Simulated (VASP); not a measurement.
# SnOs (P4/mmm) in VASP: relaxation of cell and atoms with PBE

Aim: the relaxation of cell and atoms of SnOs with PBE.

All numbers are computed with VASP 6.6.1; they aren't measurements. Logs are shortened: lines on timing, memory, paths and dates and some standing lists are left out, and cuts for length are marked.

## Step 1: The cell of the first run

Symmetry: P4/mmm, No. 123, tetragonal system. Conventional cell: a = 3.147 Å, b = 3.147 Å, c = 4.125 Å, α = 90.00°, β = 90.00°, γ = 90.00°. Sn (site symmetry 4/mmm) has 8 Os at 3.03 Å and 6 Sn at 3.15 to 4.12 Å within 4.2 Å. Os (site symmetry 4/mmm) has 8 Sn at 3.03 Å and 6 Os at 3.15 to 4.12 Å within 4.2 Å.

## Step 2: Relaxation of cell and atoms, PBE

INCAR

```
SYSTEM = SnOs
PREC = Accurate
ENCUT = 600
EDIFF = 1E-7
ISMEAR = 0
SIGMA = 0.1
LREAL = .False.
LASPH = .True.
NELM = 120
ALGO = Normal
ISIF = 3
LWAVE = .False.
LCHARG = .False.
GGA = PE
IBRION = 2
NSW = 90
EDIFFG = -0.04
GGA_COMPAT = .False.
NELMIN = 4
```

KPOINTS

```
Automatic mesh
0
Gamma
  6 6 4
  0 0 0
```

POSCAR

```
SnOs
1.0
    3.1470447970      0.0000000000      0.0000000000
    0.0000000000      3.1470447970      0.0000000000
    0.0000000000      0.0000000000      4.1248765732
Sn Os
1 1
Direct
    0.5000000000      0.5000000000      0.5000000000
    0.0000000000      0.0000000000      0.0000000000
```

Potentials or basis: VASP PAW PBE potentials, release 64 (Sn_d, Os).

Run with:

```
cat potpaw_PBE.64/Sn_d/POTCAR potpaw_PBE.64/Os/POTCAR > POTCAR
mpirun -np 1 vasp_std > vasp.out
```

OUTCAR:

```text
SYSTEM = SnOs
   PREC = Accurate
   ENCUT = 600
   EDIFF = 1E-7
   ISMEAR = 0
   LREAL = .False.
   LASPH = .True.
   NELM = 120
   ISIF = 3
   GGA = PE
   IBRION = 2
   NSW = 90
   EDIFFG = -0.04
   NELMIN = 4

 ion  position               nearest neighbor table
   1  0.500  0.500  0.500-   2 3.03   2 3.03   2 3.03   2 3.03   2 3.03   2 3.03   2 3.03   2 3.03

   2  0.000  0.000  0.000-   1 3.03   1 3.03   1 3.03   1 3.03   1 3.03   1 3.03   1 3.03   1 3.03

  LATTYP: Found a simple tetragonal cell.
 ALAT       =     3.1470447970
 C/A-ratio  =     1.3107142857

  Lattice vectors:

 A1 = (   3.1470447970,   0.0000000000,   0.0000000000)
 A2 = (   0.0000000000,   3.1470447970,   0.0000000000)
 A3 = (   0.0000000000,   0.0000000000,   4.1248765732)

Analysis of symmetry for initial positions (statically):
=====================================================================
 Subroutine PRICEL returns:
 Original cell was already a primitive cell.

 Routine SETGRP: Setting up the symmetry group for a
 simple tetragonal supercell.

 Subroutine GETGRP returns: Found 16 space group operations
 (whereof 16 operations were pure point group operations)
 out of a pool of 16 trial point group operations.

The static configuration has the point symmetry D_4h.

Analysis of symmetry for dynamics (positions and initial velocities):
=====================================================================
 Subroutine PRICEL returns:
 Original cell was already a primitive cell.

 Routine SETGRP: Setting up the symmetry group for a
 simple tetragonal supercell.

 Subroutine GETGRP returns: Found 16 space group operations
 (whereof 16 operations were pure point group operations)
 out of a pool of 16 trial point group operations.

The dynamic configuration has the point symmetry D_4h.

 Subroutine INISYM returns: Found 16 space group operations
 (whereof 16 operations are pure point group operations),
 and found     1 'primitive' translations

----------------------------------------------------------------------------------------

                                     Primitive cell

  volume of cell :      40.8523

  direct lattice vectors                    reciprocal lattice vectors
     3.147044797  0.000000000  0.000000000     0.317758426  0.000000000  0.000000000
     0.000000000  3.147044797  0.000000000     0.000000000  0.317758426  0.000000000
     0.000000000  0.000000000  4.124876573     0.000000000  0.000000000  0.242431496

  length of vectors
     3.147044797  3.147044797  4.124876573     0.317758426  0.317758426  0.242431496

  position of ions in fractional coordinates (direct lattice)
     0.500000000  0.500000000  0.500000000
     0.000000000  0.000000000  0.000000000

  ion indices of the primitive-cell ions
   primitive index   ion index
                 1           1
                 2           2

----------------------------------------------------------------------------------------

 KPOINTS: Automatic mesh

Automatic generation of k-mesh.
 Grid dimensions read from file:
 generate k-points for:    6    6    4

 Generating k-lattice:

  Cartesian coordinates                     Fractional coordinates (reciprocal lattice)
     0.052959738  0.000000000  0.000000000     0.166666667  0.000000000  0.000000000
     0.000000000  0.052959738  0.000000000     0.000000000  0.166666667  0.000000000
     0.000000000  0.000000000  0.060607874     0.000000000  0.000000000  0.250000000

  Length of vectors
     0.052959738  0.052959738  0.060607874

  Shift w.r.t. Gamma in fractional coordinates (k-lattice)
     0.000000000  0.000000000  0.000000000

 Subroutine IBZKPT returns following result:
 ===========================================

 Found     30 irreducible k-points:

 Following reciprocal coordinates:
            Coordinates               Weight
  0.000000  0.000000  0.000000      1.000000
  0.166667  0.000000  0.000000      4.000000
  0.333333  0.000000  0.000000      4.000000
  0.500000  0.000000  0.000000      2.000000
  0.166667  0.166667  0.000000      4.000000
  0.333333  0.166667  0.000000      8.000000
[... 16 lines left out ...]
  0.333333  0.000000  0.500000      4.000000
  0.500000  0.000000  0.500000      2.000000
 [... further k-points ...]
   k-points           NKPTS =     30   k-points in BZ     NKDIM =     30   number of bands    NBANDS=     15
   number of dos      NEDOS =    301   number of ions     NIONS =      2
   total plane-waves  NPLWV =  28224
   dimension x,y,z NGX =    28 NGY =   28 NGZ =   36
   dimension x,y,z NGXF=    56 NGYF=   56 NGZF=   72
   ions per type =               1   1
   NGX,Y,Z   is equivalent  to a cutoff of  14.79, 14.79, 14.51 a.u.
   NGXF,Y,Z  is equivalent  to a cutoff of  29.58, 29.58, 29.02 a.u.
 SYSTEM =  SnOs
   PREC   = accura    normal or accurate (medium, high low for compatibility)
   ISTART =      0    job   : 0-new  1-cont  2-samecut
   ICHARG =      2    charge: 1-file 2-atom 10-const
   ISPIN  =      1    spin polarized calculation?
   LNONCOLLINEAR =      F non collinear calculations
   LSORBIT =      F    spin-orbit coupling
   LASPH  =      T    aspherical Exc in radial PAW
   ENCUT  =  600.0 eV  44.10 Ry    6.64 a.u.   6.29  6.29  8.24*2*pi/ulx,y,z
   NELM   =    120;   NELMIN=  4; NELMDL= -5     # of ELM steps
   EDIFF  = 0.1E-06   stopping-criterion for ELM
   LREAL  =      F    real-space projection
   EDIFFG = -.4E-01   stopping-criterion for IOM
   NSW    =     90    number of steps for IOM
   IBRION =      2    ionic relax: 0-MD 1-quasi-New 2-CG
   NFREE  =      1    steps in history (QN), initial steepest desc. (CG)
   ISIF   =      3    stress and relaxation
   ISYM   =      2    0-nonsym 1-usesym 2-fastsym
   POTIM  = 0.5000    time-step for ionic-motion
   TEBEG  =    0.0;   TEEND  =   0.0 temperature during run
   PSTRESS=    0.0 pullay stress
   NELECT =      22.0000    total number of electrons
   NUPDOWN=      -1.0000    fix difference up-down
   EMIN   =  10.00;   EMAX   =-10.00  energy-range for DOS
   EFERMI =   0.00;   METHOD = LEGACY
   ISMEAR =     0;   SIGMA  =   0.10  broadening in eV -4-tet -1-fermi 0-gaus
   EFERMI_NEDOS =   21; number of points for ismear=-14 and -15
   IALGO  =     38    algorithm
   IMIX   =      4    mixing-type and parameters
     AMIX     =   0.40;   BMIX     =  1.00
     AMIX_MAG =   1.60;   BMIX_MAG =  1.00
  volume/ion in A,a.u.               =      20.43       137.84
  Fermi-wavevector in a.u.,A,eV,Ry     =   1.331916  2.516956 24.136733  1.774000
  Thomas-Fermi vector in A             =   2.460890
   LORBIT       =      0    0 simple, 1 ext, 2 COOP (PROOUT), +10 PAW based schemes
   GGA     = PE    functional components
   LHFCALC =     F    Hartree Fock is set to
   AEXX    =    0.0000 exact exchange contribution
   IVDW    =     0    specifies the selected vdW correction
   LEPSILON=     F    determine dielectric tensor
   LRPA    =     F    only Hartree local field effects (RPA)
 conjugate gradient relaxation of ions
 non-spin polarized calculation
 Gauss-broadening in eV      SIGMA  =   0.10
  energy-cutoff  :      600.00
  volume of cell :       40.85
 maximum number of plane-waves:      1376
 NGX is ok and might be reduce to    28

--------------------------------------- Ionic step        1  -------------------------------------------

 number of electron      22.0000006 magnetization

 Free energy of the ion-electron system (eV)
  ---------------------------------------------------
  ext. energy  EPLUGINS =         0.00000000
  ---------------------------------------------------
  free energy    TOTEN  =       -13.38648781 eV

  energy without entropy =      -13.37563153  energy(sigma->0) =      -13.38105967

 E-fermi :   8.0415     XC(G=0): -11.8324

 val. band max:        8.0330627107   @ k =   0.3333   0.0000   0.0000
 cond. band min:       8.0653284581   @ k =   0.5000   0.0000   0.0000
 fundamental gap:      0.0322657474
 Fermi energy:         8.0415415619

 k-point     1 :       0.0000    0.0000    0.0000
  band No.  band energies     occupation
      1     -13.6159      2.00000
      2     -13.3934      2.00000
      3     -13.3086      2.00000
      4     -13.2841      2.00000
      5     -13.2841      2.00000
      6      -2.9066      2.00000
      7       4.9820      2.00000
      8       5.2991      2.00000
      9       7.0290      2.00000
     10       7.9386      1.85444
     11       7.9386      1.85444
     12       8.7106      0.00000
     13      11.5938      0.00000
     14      12.6399      0.00000
     15      12.6399      0.00000
[... 515 lines left out ...]
  FREE ENERGIE OF THE ION-ELECTRON SYSTEM (eV)
  ---------------------------------------------------
  free  energy   TOTEN  =       -13.8636930965 eV

  energy  without entropy=      -13.8551277840  energy(sigma->0) =      -13.85941044

[... ionic steps 4 to 9 ...]

--------------------------------------- Ionic step       10  -------------------------------------------

 number of electron      21.9999995 magnetization

------------------------ aborting loop because EDIFF is reached ----------------------------------------

  FORCE on cell =-STRESS in cart. coord.  units (eV):
  Direction    XX          YY          ZZ          XY          YZ          ZX
  --------------------------------------------------------------------------------------
  -------------------------------------------------------------------------------------
  Total        0.5896606      0.5896606      0.4840409      0.0000000      0.0000000      0.0000000
  in kB       27.7095331     27.7095331     22.7462185      0.0000000      0.0000000      0.0000000
  external PRESSURE =      26.0550949 kB  Pullay stress =       0.0000000 kB
[... 57 lines left out ...]
  energy  without entropy=      -14.1645450759  energy(sigma->0) =      -14.16604974

--------------------------------------- Ionic step       12  -------------------------------------------

 number of electron      21.9999996 magnetization

 Free energy of the ion-electron system (eV)
  ---------------------------------------------------
  ext. energy  EPLUGINS =         0.00000000
  ---------------------------------------------------
  free energy    TOTEN  =       -14.21188568 eV

  energy without entropy =      -14.20981503  energy(sigma->0) =      -14.21085036

 E-fermi :  10.9997     XC(G=0): -12.7382

 val. band max:       10.7849326634   @ k =   0.0000   0.0000   0.2500
 cond. band min:      11.0080856512   @ k =   0.5000   0.5000   0.2500
 fundamental gap:      0.2231529878
 Fermi energy:        10.9996634463

 k-point     1 :       0.0000    0.0000    0.0000
  band No.  band energies     occupation
      1     -11.1185      2.00000
      2     -11.1105      2.00000
      3     -10.9058      2.00000
      4     -10.8968      2.00000
      5     -10.8968      2.00000
      6      -1.8523      2.00000
      7       6.8631      2.00000
      8       6.9057      2.00000
      9      10.0249      2.00000
     10      10.0569      2.00000
     11      10.0569      2.00000
     12      12.9280      0.00000
     13      12.9280      0.00000
     14      13.1981      0.00000
     15      17.3797      0.00000
[... 443 lines left out ...]
  FREE ENERGIE OF THE ION-ELECTRON SYSTEM (eV)
  ---------------------------------------------------
  free  energy   TOTEN  =       -14.2118856815 eV

  energy  without entropy=      -14.2098150346  energy(sigma->0) =      -14.21085036

 reached required accuracy - stopping structural energy minimisation
```

Wall time 6.9 min (1 thread of Intel Xeon 8481C, shared host); peak memory 0.2 GiB.

What came out:

| Quantity | Value |
| --- | --- |
| Free energy | -14.2119 eV |
| Relaxed volume | 17.27 Å³/atom |
| Relaxed cell | a = 3.267 Å, b = 3.267 Å, c = 3.235 Å, α = 90.00°, β = 90.00°, γ = 90.00° |
| Space group after relaxing (to 0.1 Å) | Pm-3m (No. 221) |
| Pressure after relaxing | 0.0 GPa |
| Band gap on the k mesh | zero (bands 11 and 12 overlap by 0.53 eV) |

Final structure:
```
Sn Os
1.0
     3.26715    0.00000    0.00000
     0.00000    3.26715    0.00000
     0.00000    0.00000    3.23539
Sn Os
1 1
Direct
  0.50000 0.50000 0.50000
  0.00000 0.00000 0.00000
```

Caveat: the k points lie up to 0.49 Å⁻¹ apart in the final cell, too coarse for converged energies and pressures of a metal; the volume moved by over 15 % at a fixed basis, so the end points are rough; spin-orbit coupling is left out, which moves the levels of the heavy elements.

The gap in the log of VASP goes by the Fermi energy; the results here count the filled bands.